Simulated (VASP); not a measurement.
# InP in VASP: further runs

The runs below take InP through single point, with PBE+D3(BJ).

All numbers are computed with VASP 6.6.1; they aren't measurements. Logs are shortened: lines on timing, memory, paths and dates and some standing lists are left out, and cuts for length are marked.

### Step 1. The cell of the first run

The cell holds a slab with vacuum, 2 atoms: a = 4.143 Å, b = 4.143 Å, c = 28.000 Å, α = 90.00°, β = 90.00°, γ = 120.00°.

### Step 2. Single point, PBE+D3(BJ)

INCAR reads:

```
PREC = Accurate
ENCUT = 400
EDIFF = 1E-6
ISMEAR = 0
SIGMA = 0.02
LREAL = False
LASPH = True
NELM = 120
ALGO = Normal
ISIF = 2
LWAVE = False
LCHARG = False
LDIPOL = True
IDIPOL = 3
DIPOL = 0.5 0.5 0.500
GGA = PE
IVDW = 12
NBANDS = 16
GGA_COMPAT = False
NELMDL = -8
```

KPOINTS reads:

```
regular mesh
0
Gamma
  9 9 1
```

POSCAR reads:

```
InP
1.0
    4.1430000000      0.0000000000      0.0000000000
   -2.0715000000      3.5879432479      0.0000000000
    0.0000000000      0.0000000000     28.0000000000
In P
1 1
Direct
    0.3333333333      0.6666666667      0.5000000000
    0.6666666667      0.3333333333      0.5000000000
```

Potentials or basis: VASP PAW PBE potentials, release 64 (In_d, P).

On the command line:

```sh
$ cat potpaw_PBE.64/In_d/POTCAR potpaw_PBE.64/P/POTCAR > POTCAR
$ mpirun -np 1 vasp_std > vasp.out
```

OUTCAR:

```text
PREC = Accurate
   ENCUT = 400
   EDIFF = 1E-6
   ISMEAR = 0
   LREAL = False
   LASPH = True
   NELM = 120
   ISIF = 2
   GGA = PE
   IVDW = 12
   NELMDL = -8
 IVDW          = 12

 ion  position               nearest neighbor table
   1  0.333  0.667  0.500-   2 2.39   2 2.39   2 2.39
   2  0.667  0.333  0.500-   1 2.39   1 2.39   1 2.39

  LATTYP: Found a hexagonal cell.
 ALAT       =     4.1430000000
 C/A-ratio  =     6.7583876418

  Lattice vectors:

 A1 = (   4.1430000000,   0.0000000000,   0.0000000000)
 A2 = (  -2.0715000000,   3.5879432479,   0.0000000000)
 A3 = (   0.0000000000,   0.0000000000,  28.0000000000)

Analysis of symmetry for initial positions (statically):
=====================================================================
 Subroutine PRICEL returns:
 Original cell was already a primitive cell.

 Routine SETGRP: Setting up the symmetry group for a
 hexagonal supercell.

 Subroutine GETGRP returns: Found 12 space group operations
 (whereof 12 operations were pure point group operations)
 out of a pool of 24 trial point group operations.

The static configuration has the point symmetry D_3h.

Analysis of symmetry for dynamics (positions and initial velocities):
=====================================================================
 Subroutine PRICEL returns:
 Original cell was already a primitive cell.

 Routine SETGRP: Setting up the symmetry group for a
 hexagonal supercell.

 Subroutine GETGRP returns: Found 12 space group operations
 (whereof 12 operations were pure point group operations)
 out of a pool of 24 trial point group operations.

The dynamic configuration has the point symmetry D_3h.

 Subroutine INISYM returns: Found 12 space group operations
 (whereof 12 operations are pure point group operations),
 and found     1 'primitive' translations

----------------------------------------------------------------------------------------

                                     Primitive cell

  volume of cell :     416.2158

  direct lattice vectors                    reciprocal lattice vectors
     4.143000000  0.000000000  0.000000000     0.241370987  0.139355604  0.000000000
    -2.071500000  3.587943248  0.000000000     0.000000000  0.278711209  0.000000000
     0.000000000  0.000000000 28.000000000     0.000000000  0.000000000  0.035714286

  length of vectors
     4.143000000  4.143000000 28.000000000     0.278711209  0.278711209  0.035714286

  position of ions in fractional coordinates (direct lattice)
     0.333333333  0.666666667  0.500000000
     0.666666667  0.333333333  0.500000000

  ion indices of the primitive-cell ions
   primitive index   ion index
                 1           1
                 2           2

----------------------------------------------------------------------------------------

 KPOINTS: regular mesh

Automatic generation of k-mesh.
 Grid dimensions read from file:
 generate k-points for:    9    9    1

 Generating k-lattice:

  Cartesian coordinates                     Fractional coordinates (reciprocal lattice)
     0.026818999  0.015483956  0.000000000     0.111111111  0.000000000  0.000000000
     0.000000000  0.030967912  0.000000000     0.000000000  0.111111111  0.000000000
     0.000000000  0.000000000  0.035714286     0.000000000  0.000000000  1.000000000

  Length of vectors
     0.030967912  0.030967912  0.035714286

  Shift w.r.t. Gamma in fractional coordinates (k-lattice)
     0.000000000  0.000000000  0.000000000

 Subroutine IBZKPT returns following result:
 ===========================================

 Found     12 irreducible k-points:

 Following reciprocal coordinates:
            Coordinates               Weight
  0.000000  0.000000  0.000000      1.000000
  0.111111  0.000000  0.000000      6.000000
  0.222222  0.000000  0.000000      6.000000
  0.333333  0.000000  0.000000      6.000000
  0.444444  0.000000  0.000000      6.000000
  0.111111  0.111111  0.000000      6.000000
  0.222222  0.111111  0.000000     12.000000
  0.333333  0.111111  0.000000     12.000000
  0.444444  0.111111  0.000000      6.000000
  0.222222  0.222222  0.000000      6.000000
  0.333333  0.222222  0.000000     12.000000
  0.333333  0.333333  0.000000      2.000000
   k-points           NKPTS =     12   k-points in BZ     NKDIM =     12   number of bands    NBANDS=     16
   number of dos      NEDOS =    301   number of ions     NIONS =      2
   total plane-waves  NPLWV = 150528
   dimension x,y,z NGX =    28 NGY =   28 NGZ =  192
   dimension x,y,z NGXF=    56 NGYF=   56 NGZF=  384
   ions per type =               1   1
   NGX,Y,Z   is equivalent  to a cutoff of  11.24, 11.24, 11.40 a.u.
   NGXF,Y,Z  is equivalent  to a cutoff of  22.47, 22.47, 22.80 a.u.
 SYSTEM =  unknown system
   PREC   = accura    normal or accurate (medium, high low for compatibility)
   ISTART =      0    job   : 0-new  1-cont  2-samecut
   ICHARG =      2    charge: 1-file 2-atom 10-const
   ISPIN  =      1    spin polarized calculation?
   LNONCOLLINEAR =      F non collinear calculations
   LSORBIT =      F    spin-orbit coupling
   LASPH  =      T    aspherical Exc in radial PAW
   ENCUT  =  400.0 eV  29.40 Ry    5.42 a.u.   6.76  6.76 45.66*2*pi/ulx,y,z
   NELM   =    120;   NELMIN=  2; NELMDL= -8     # of ELM steps
   EDIFF  = 0.1E-05   stopping-criterion for ELM
   LREAL  =      F    real-space projection
   EDIFFG = 0.1E-04   stopping-criterion for IOM
   NSW    =      0    number of steps for IOM
   IBRION =     -1    ionic relax: 0-MD 1-quasi-New 2-CG
   NFREE  =      0    steps in history (QN), initial steepest desc. (CG)
   ISIF   =      2    stress and relaxation
   ISYM   =      2    0-nonsym 1-usesym 2-fastsym
   POTIM  = 0.5000    time-step for ionic-motion
   TEBEG  =    0.0;   TEEND  =   0.0 temperature during run
   PSTRESS=    0.0 pullay stress
   NELECT =      18.0000    total number of electrons
   NUPDOWN=      -1.0000    fix difference up-down
   EMIN   =  10.00;   EMAX   =-10.00  energy-range for DOS
   EFERMI =   0.00;   METHOD = LEGACY
   ISMEAR =     0;   SIGMA  =   0.02  broadening in eV -4-tet -1-fermi 0-gaus
   EFERMI_NEDOS =   21; number of points for ismear=-14 and -15
   IALGO  =     38    algorithm
   IMIX   =      4    mixing-type and parameters
     AMIX     =   0.40;   BMIX     =  1.00
     AMIX_MAG =   1.60;   BMIX_MAG =  1.00
  volume/ion in A,a.u.               =     208.11      1404.38
  Fermi-wavevector in a.u.,A,eV,Ry     =   0.574636  1.085905  4.492732  0.330207
  Thomas-Fermi vector in A             =   1.616405
   LORBIT       =      0    0 simple, 1 ext, 2 COOP (PROOUT), +10 PAW based schemes
   GGA     = PE    functional components
   LHFCALC =     F    Hartree Fock is set to
   AEXX    =    0.0000 exact exchange contribution
   IVDW    =    12    specifies the selected vdW correction
   LEPSILON=     F    determine dielectric tensor
   LRPA    =     F    only Hartree local field effects (RPA)
 non-spin polarized calculation
 Gauss-broadening in eV      SIGMA  =   0.02
  energy-cutoff  :      400.00
  volume of cell :      416.22
 maximum number of plane-waves:      7580
 NGX is ok and might be reduce to    28
   NGX = 13   NGY = 13   NGZ = 91

 number of electron      17.9999995 magnetization

 dipolmoment           0.000000      0.000000      0.000000 electrons x Angstroem

 Free energy of the ion-electron system (eV)
  ---------------------------------------------------
  ext. energy  EPLUGINS =         0.00000000
  ---------------------------------------------------
  free energy    TOTEN  =        -7.43457817 eV

  energy without entropy =       -7.43457817  energy(sigma->0) =       -7.43457817

 E-fermi :  -3.7898     XC(G=0):  -1.5543

 val. band max:       -3.8784839117   @ k =   0.3333   0.3333   0.0000
 cond. band min:      -2.9199653879   @ k =   0.0000   0.0000   0.0000
 fundamental gap:      0.9585185239
 Fermi energy:        -3.7898070439

 k-point     1 :       0.0000    0.0000    0.0000
  band No.  band energies     occupation
      1     -18.3567      2.00000
      2     -18.1889      2.00000
      3     -18.1889      2.00000
      4     -18.0159      2.00000
      5     -18.0159      2.00000
      6     -14.3673      2.00000
[... 8 lines left out ...]
     15       1.2592      0.00000
     16       1.5650      0.00000

 k-point     2 :       0.1111    0.0000    0.0000
  band No.  band energies     occupation
      1     -18.3505      2.00000
      2     -18.1872      2.00000
      3     -18.1766      2.00000
      4     -18.0202      2.00000
      5     -18.0168      2.00000
      6     -14.2621      2.00000
[... 8 lines left out ...]
     15       1.4046      0.00000
     16       1.6396      0.00000

 k-point     3 :       0.2222    0.0000    0.0000
  band No.  band energies     occupation
      1     -18.3425      2.00000
      2     -18.1758      2.00000
      3     -18.1452      2.00000
      4     -18.0310      2.00000
      5     -18.0191      2.00000
      6     -13.9548      2.00000
[... 8 lines left out ...]
     15       1.8509      0.00000
     16       2.3498      0.00000

 k-point     4 :       0.3333    0.0000    0.0000
  band No.  band energies     occupation
      1     -18.3453      2.00000
      2     -18.1528      2.00000
      3     -18.1090      2.00000
      4     -18.0431      2.00000
      5     -18.0217      2.00000
      6     -13.4947      2.00000
[... 8 lines left out ...]
     15       2.9325      0.00000
     16       2.9825      0.00000
[... 96 lines left out ...]
 k-point    10 :       0.2222    0.2222    0.0000
  band No.  band energies     occupation
      1     -18.3251      2.00000
      2     -18.1640      2.00000
      3     -18.0960      2.00000
      4     -18.0444      2.00000
      5     -18.0268      2.00000
      6     -13.2421      2.00000
[... 8 lines left out ...]
     15       2.9849      0.00000
     16       3.1013      0.00000

 k-point    11 :       0.3333    0.2222    0.0000
  band No.  band energies     occupation
      1     -18.3172      2.00000
      2     -18.1520      2.00000
      3     -18.0902      2.00000
      4     -18.0479      2.00000
      5     -18.0307      2.00000
      6     -12.8684      2.00000
[... 8 lines left out ...]
     15       3.8340      0.00000
     16       3.9769      0.00000

 k-point    12 :       0.3333    0.3333    0.0000
  band No.  band energies     occupation
      1     -18.3040      2.00000
      2     -18.1542      2.00000
      3     -18.0934      2.00000
      4     -18.0465      2.00000
      5     -18.0346      2.00000
      6     -12.7190      2.00000
[... 8 lines left out ...]
     15       3.9959      0.00000
     16       4.2656      0.00000

------------------------ aborting loop because EDIFF is reached ----------------------------------------

 vacuum level on the upper side and lower side of the slab       (xc-potential included)        -0.008        -0.008

 Edisp (eV)   -0.26910

 E8    (eV) :    -0.1272

  FORCE on cell =-STRESS in cart. coord.  units (eV):
  Direction    XX          YY          ZZ          XY          YZ          ZX
  --------------------------------------------------------------------------------------
  -------------------------------------------------------------------------------------
  Total       2.11557     2.11557    -0.01815     0.00000    -0.00000     0.00000
  in kB       8.14365     8.14365    -0.06987     0.00000    -0.00000     0.00000
  external pressure =        5.41 kB  Pullay stress =        0.00 kB

 VOLUME and BASIS-vectors are now :
 -----------------------------------------------------------------------------
  energy-cutoff  :      400.00
  volume of cell :      416.22
      direct lattice vectors                 reciprocal lattice vectors
     4.143000000  0.000000000  0.000000000     0.241370987  0.139355604  0.000000000
    -2.071500000  3.587943248  0.000000000     0.000000000  0.278711209  0.000000000
     0.000000000  0.000000000 28.000000000     0.000000000  0.000000000  0.035714286

 POSITION                                       TOTAL-FORCE (eV/Angst)
 -----------------------------------------------------------------------------------
     -0.00000      2.39196     14.00000         0.000000      0.000000      0.000000
      2.07150      1.19598     14.00000         0.000000     -0.000000      0.000000
 -----------------------------------------------------------------------------------
    total drift:                               -0.000001      0.000001     -0.000000

  FREE ENERGIE OF THE ION-ELECTRON SYSTEM (eV)
  ---------------------------------------------------
  free  energy   TOTEN  =        -7.7036748930 eV

  energy  without entropy=       -7.7036748930  energy(sigma->0) =       -7.70367489

 vacuum level on the upper side and lower side of the slab         1.205         1.205
```

It took 2 min on 1 thread of Intel Xeon (Emerald Rapids), shared host; peak memory 0.4 GiB.

What came out:

| Item | Value |
| --- | --- |
| Free energy | -7.7037 eV |
| Band gap on the k mesh | 0.96 eV (least direct gap 1.42 eV) |
| Dispersion energy per atom | -0.135 eV |

Levels at points of the mesh, in eV from the valence-band top:
```
           k point  band 6  band 7  band 8  band 9  band 10  band 11  band 12  band 13
(0.00, 0.00, 0.00)  -10.49   -1.89   -0.47   -0.47     0.96     4.21     4.65     4.80
```

Caveat: spin-orbit coupling is left out, which moves the levels of the heavy elements.

### Step 3. Single point, PBE+D3(BJ)

This run uses another cell than the first one.

INCAR reads:

```
SYSTEM = InP
ALGO     = Normal         ! electronic algorithm
DIPOL    = 0.5 0.5 0.500
EDIFF    = 1E-6           ! SCF threshold, eV
ENCUT    = 400            ! plane-wave cutoff, eV
GGA      = PE             ! functional
GGA_COMPAT= .FALSE.      
IDIPOL   = 3            
ISIF     = 2              ! what is computed and relaxed
ISMEAR   = 0              ! smearing method
IVDW     = 12             ! dispersion correction
LASPH    = .TRUE.         ! aspherical terms in the spheres
LCHARG   = .FALSE.        ! write CHGCAR
LDIPOL   = .TRUE.       
LREAL    = .FALSE.        ! projectors in reciprocal space
LWAVE    = .FALSE.        ! write WAVECAR
NBANDS   = 16             ! bands
NELM     = 120            ! most SCF steps
NELMDL   = -8           
PREC     = Accurate       ! precision mode
SIGMA    = 0.02           ! smearing width, eV
```

KPOINTS reads:

```
k-points
0
G
  9 9 1
  0 0 0
```

POSCAR reads:

```
InP
1.0
    4.2100000000      0.0000000000      0.0000000000
   -2.1050000000      3.6459669499      0.0000000000
    0.0000000000      0.0000000000     28.0000000000
In P
1 1
Direct
    0.3333333333      0.6666666667      0.5000000000
    0.6666666667      0.3333333333      0.5000000000
```

Potentials or basis: VASP PAW PBE potentials, release 64 (In_d, P).

On the command line:

```sh
$ cat potpaw_PBE.64/In_d/POTCAR potpaw_PBE.64/P/POTCAR > POTCAR
$ mpirun -np 1 vasp_std > vasp.out
```

OUTCAR:

```text
SYSTEM = InP
   EDIFF = 1E-6
   ENCUT = 400
   GGA = PE
   ISIF = 2
   ISMEAR = 0
   IVDW = 12
   LASPH = .TRUE.
   LREAL = .FALSE.
   NELM = 120
   NELMDL = -8
   PREC = Accurate
 IVDW          = 12

 ion  position               nearest neighbor table
   1  0.333  0.667  0.500-   2 2.43   2 2.43   2 2.43
   2  0.667  0.333  0.500-   1 2.43   1 2.43   1 2.43

  LATTYP: Found a hexagonal cell.
 ALAT       =     4.2100000000
 C/A-ratio  =     6.6508313539

  Lattice vectors:

 A1 = (   4.2100000000,   0.0000000000,   0.0000000000)
[... 405 lines left out ...]

 Edisp (eV)   -0.25911

 E8    (eV) :    -0.1225

  FORCE on cell =-STRESS in cart. coord.  units (eV):
  Direction    XX          YY          ZZ          XY          YZ          ZX
  --------------------------------------------------------------------------------------
  -------------------------------------------------------------------------------------
  Total       0.61026     0.61026    -0.01788     0.00000     0.00000     0.00000
  in kB       2.27496     2.27496    -0.06664     0.00000     0.00000     0.00000
  external pressure =        1.49 kB  Pullay stress =        0.00 kB

 VOLUME and BASIS-vectors are now :
 -----------------------------------------------------------------------------
  energy-cutoff  :      400.00
  volume of cell :      429.79
      direct lattice vectors                 reciprocal lattice vectors
     4.210000000  0.000000000  0.000000000     0.237529691  0.137137831  0.000000000
    -2.105000000  3.645966950  0.000000000     0.000000000  0.274275662  0.000000000
     0.000000000  0.000000000 28.000000000     0.000000000  0.000000000  0.035714286

 POSITION                                       TOTAL-FORCE (eV/Angst)
 -----------------------------------------------------------------------------------
     -0.00000      2.43064     14.00000         0.000000     -0.000000      0.000000
      2.10500      1.21532     14.00000        -0.000000      0.000000      0.000000
 -----------------------------------------------------------------------------------
    total drift:                               -0.000000      0.000000     -0.000000

  FREE ENERGIE OF THE ION-ELECTRON SYSTEM (eV)
  ---------------------------------------------------
  free  energy   TOTEN  =        -7.7474745636 eV

  energy  without entropy=       -7.7474745636  energy(sigma->0) =       -7.74747456

 vacuum level on the upper side and lower side of the slab         1.174         1.174
```

Wall time 59 s (1 thread of Intel Xeon (Emerald Rapids), shared host); peak memory 0.4 GiB.

What came out:

| Property | Result |
| --- | --- |
| Free energy | -7.7475 eV |
| Band gap on the k mesh | 0.61 eV (least direct gap 1.16 eV) |
| Dispersion energy per atom | -0.130 eV |

Levels at points of the mesh, in eV from the valence-band top:
```tsv
k point	band 5	band 6	band 7	band 8	band 9	band 10	band 11	band 12	band 13	band 14
(0.00, 0.00, 0.00)	-14.17	-10.37	-1.78	-0.56	-0.56	0.61	4.21	4.63	4.67	4.67
```

Caveat: semilocal functionals underestimate gaps, and a narrow one can read as zero; spin-orbit coupling is left out, which moves the levels of the heavy elements.

### Step 4. Single point, PBE+D3(BJ)

This run uses another cell than the first one.

INCAR reads:

```
PREC = Accurate ; ENCUT = 400
EDIFF = 1E-6 ; ISMEAR = 0
SIGMA = 0.02 ; LREAL = False
LASPH = True ; NELM = 120
ALGO = Normal ; ISIF = 2
LWAVE = False ; LCHARG = False
LDIPOL = True ; IDIPOL = 3
DIPOL = 0.5 0.5 0.500 ; GGA = PE
IVDW = 12 ; NBANDS = 16
GGA_COMPAT = False ; NELMDL = -8
```

KPOINTS reads:

```
regular mesh
0
Gamma
  9 9 1
```

POSCAR reads:

```
InP
1.0
    4.2780000000      0.0000000000      0.0000000000
   -2.1390000000      3.7048566774      0.0000000000
    0.0000000000      0.0000000000     28.0000000000
In P
1 1
Direct
    0.3333333333      0.6666666667      0.5000000000
    0.6666666667      0.3333333333      0.5000000000
```

On the command line:

```sh
$ cat potpaw_PBE.64/In_d/POTCAR potpaw_PBE.64/P/POTCAR > POTCAR
$ mpirun -np 1 vasp_std > vasp.out
```

It took 98 s on 1 thread of Intel Xeon 8481C, shared host; peak memory 0.41 GiB.

It converged, with:

```yaml
Free_energy: -7.7459 eV
Band_gap_on_the_k_mesh: 0.26 eV (least direct gap 0.90 eV)
Dispersion_energy_per_atom: -0.125 eV
```

Levels at points of the mesh, in eV from the valence-band top:
| k point | band 5 | band 6 | band 7 | band 8 | band 9 | band 10 | band 11 | band 12 | band 13 | band 14 |
| --- | --- | --- | --- | --- | --- | --- | --- | --- | --- | --- |
| (0.00, 0.00, 0.00) | -14.22 | -10.25 | -1.67 | -0.64 | -0.64 | 0.26 | 4.22 | 4.54 | 4.54 | 4.59 |

Caveat: semilocal functionals underestimate gaps, and a narrow one can read as zero; spin-orbit coupling is left out, which moves the levels of the heavy elements.

### Step 5. Overview

```csv
cell,gap on the mesh (eV)
"a = 4.143, b = 4.143, c = 28.000 Å, angles 90.0, 90.0, 120.0°, 2 atoms",0.96
"a = 4.210, b = 4.210, c = 28.000 Å, angles 90.0, 90.0, 120.0°, 2 atoms",0.61
"a = 4.278, b = 4.278, c = 28.000 Å, angles 90.0, 90.0, 120.0°, 2 atoms",0.26
```

Alike in all rows: task single point; level PBE+D3(BJ); potentials or basis VASP PAW PBE potentials, release 64 (In_d, P); no spin polarisation; k mesh 9 × 9 × 1; cutoff (eV) 400; smearing gaussian 0.02 eV.

Caveats: spin-orbit coupling is left out, which moves the levels of the heavy elements; semilocal functionals underestimate gaps, and a narrow one can read as zero (at least some runs).

Total energies depend on the potentials used, so only differences within one code and one set of settings carry meaning.
